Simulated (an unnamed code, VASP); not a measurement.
**Two plane-wave programs on Mg2Zn3O5**

```
CELL_PARAMETERS angstrom
1.52282 0.87920 12.36579
-1.52282 0.87920 12.36579
0.00000 -1.75840 12.36579
ATOMIC_POSITIONS crystal
Mg 0.89976 0.89976 0.89976
Mg 0.10024 0.10024 0.10024
Zn 0.29952 0.29952 0.29952
Zn 0.50000 0.50000 0.50000
Zn 0.70048 0.70048 0.70048
O 0.59859 0.59859 0.59859
O 0.20090 0.20090 0.20090
O 0.79910 0.79910 0.79910
O 0.40141 0.40141 0.40141
O 0.00000 0.00000 0.00000
```

Alike in both runs: functional PBE; k mesh 6 × 6 × 6; occupations gaussian, width 0.1 eV; no spin polarisation.

The unnamed code relaxed the structure, and its values are those at the end. VASP's run is a single point on that final structure, the one shown.

|  | VASP | unnamed code |
| --- | --- | --- |
| version | VASP 6.6.1 | unnamed code |
| potentials or method | VASP PAW PBE potentials, release 64 (Mg, Zn, O) | scalar-relativistic, plane waves, PAW |
| plane-wave cutoff (eV) | 520 | 420 |
| valence electrons in the cell | 70 | 86 |

```csv
,VASP,unnamed code,unnamed code less VASP
gap on the k mesh at the Fermi level (eV),1.91,1.93,+0.028
least direct gap on the mesh (eV),1.92,1.95,+0.028
pressure (GPa),0.2,0.1,-0.18
rms of the force components (eV/Å),0.024,0.002,-0.0216
```

VASP's potentials hold 70 valence electrons a cell and the unnamed code's 86, so a difference there can come from the potentials and not from the codes.

How long it took:

|  | unnamed code | VASP |
| --- | --- | --- |
| wall time | 65 s | not given |
| run on | 4 threads | 1 core |
| processor | Intel Xeon at 2.5 GHz (Skylake/Cascade Lake) | Intel Xeon Platinum 8259CL (Skylake/Cascade Lake) |
| launch command | `dft run input.yaml --threads 4 --pin off --max-ram 8192MiB --backend cpu --events-out ev --progress --plain --runs-dir out` | `mpirun -np 1 vasp_std > vasp.out` |

Each run was timed once on a host shared with other jobs, which can slow it. The unnamed code's time covers its whole relaxation, of 8 steps. The unnamed code was a development build. These times show the scale of the cost.
